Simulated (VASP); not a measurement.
Crystal: AgRh.

```
Ag Rh
1.0
     2.77759    0.05555    0.00000
    -1.34068    2.37769    0.00000
     0.00000    0.00000    4.80860
Ag Rh
1 1
Cartesian
  0.0000 0.0000 2.4043
  1.4048 0.8296 0.0000
```

Base run:

```yaml
Program: VASP 6.6.1
Functional: PBEsol
Potentials_or_basis: VASP PAW PBE potentials, release 64 (Ag, Rh_pv)
Cutoff: 500 eV
k_mesh: 9 × 9 × 5
Occupations: fermi-dirac, width 0.05 eV
Spin: no spin polarisation
```

Its results: band gap on the k mesh zero (bands 13 and 14 overlap by 1.17 eV); pressure -10.4 GPa; largest force 0.036 eV/Å.

Question: The run is repeated on the same cell with these changes: functional from PBEsol to PBE. What comes out?

Answer: Band gap on the k mesh zero (bands 13 and 14 overlap by 1.17 eV); pressure -2.0 GPa; largest force 0.042 eV/Å.

PBE binds less tightly than PBEsol, so the same cell stands under more pressure.

Caveats: the cell stands under tension (at least some runs); the PAW data sets were made with another functional, which shifts forces and pressure a little (at least some runs).

Wall times with 2 atoms in the input: PBEsol single point, 60 s on one MPI rank of AMD EPYC 7R13 (Zen 3); PBE single point, 84 s on one MPI rank of Intel Xeon 8481C. Launch command: `mpirun -np 1 vasp_std > vasp.out`. Each time covers all that its run computed. The hosts were shared with other jobs, which can slow a run.
